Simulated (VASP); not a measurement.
Set up this calculation in VASP 6.6.1, as the native input.

| Item | Value |
| --- | --- |
| Task | single point |
| Functional | r2SCAN |
| Potentials or basis | VASP PAW PBE potentials, release 64 (Zn, S) |
| Cutoff | 520 eV |
| k mesh | 7 × 7 × 2 |
| Occupations | gaussian, width 0.05 eV |
| Spin | no spin polarisation |
| Dipole correction | no |
| Further INCAR settings | ALGO = Normal; EDIFF = 1e-06; NBANDS = 46 |

The system is ZnS.

```
Zn S
1.0
    -3.81100    0.00000    0.00000
    -1.90550   -3.30042    0.00000
     0.00000    0.00000   12.31800
Zn S
4 4
Direct
  0.33333 0.33333 0.91476
  0.33333 0.33333 0.40867
  0.66667 0.66667 0.15562
  0.66667 0.66667 0.66171
  0.33333 0.33333 0.09742
  0.33333 0.33333 0.60351
  0.66667 0.66667 0.35047
  0.66667 0.66667 0.85656
```

This cell differs from its parent crystal: the distance across one plane changed.

One way to write it, as run:

POSCAR

```
ZnS
1.0
   -3.8109987816      0.0000000000      0.0000000000
   -1.9054993908     -3.3004217586      0.0000000000
    0.0000000000      0.0000000000     12.3180000000
Zn S
4 4
Direct
    0.3333333333      0.3333333333      0.9147552362
    0.3333333333      0.3333333333      0.4086665855
    0.6666666667      0.6666666667      0.1556222601
    0.6666666667      0.6666666667      0.6617109109
    0.3333333333      0.3333333333      0.0974220653
    0.3333333333      0.3333333333      0.6035107160
    0.6666666667      0.6666666667      0.3504663906
    0.6666666667      0.6666666667      0.8565550414
```

INCAR.step1

```
SYSTEM = ZnS
ALGO = Normal
EDIFF = 1E-4
ENCUT = 520
GGA = PE
ISMEAR = 0
LASPH = .TRUE.
LCHARG = .FALSE.
LREAL = .FALSE.
LWAVE = .TRUE.
NBANDS = 46
NELM = 100
PREC = Accurate
SIGMA = 0.05
```

INCAR.step2

```
SYSTEM = ZnS
ALGO = Normal
EDIFF = 1E-6
ENCUT = 520
ISIF = 2
ISMEAR = 0
ISTART = 1
LASPH = .TRUE.
LCHARG = .TRUE.
LELF = .TRUE.
LMIXTAU = .TRUE.
LREAL = .FALSE.
LVHAR = .TRUE.
LWAVE = .FALSE.
METAGGA = R2SCAN
NBANDS = 46
NELM = 100
PREC = Accurate
SIGMA = 0.05
```

KPOINTS

```
k-points
0
G
  7 7 2
  0 0 0
```

Potentials or basis: VASP PAW PBE potentials, release 64 (Zn, S).

The run is started by

```sh
$ cat potpaw_PBE.64/Zn/POTCAR potpaw_PBE.64/S/POTCAR > POTCAR
$ cp INCAR.step1 INCAR
$ mpirun -np 1 vasp_std > vasp.out
$ cp INCAR.step2 INCAR
$ mpirun -np 1 vasp_std > vasp.out
```

Results of the run:

* Pressure: 1.2 GPa
* Largest force: 0.682 eV/Å
* Band gap on the k mesh: 2.84 eV

Caveat: the cell differs from its parent crystal (the distance across one plane changed); the PAW data sets were made with another functional, which shifts forces and pressure a little.

Wall time 3.9 min on 1 thread of Intel(R) Xeon(R) 6975P-C (Granite Rapids), on a shared host, peak memory 0.32 GiB.
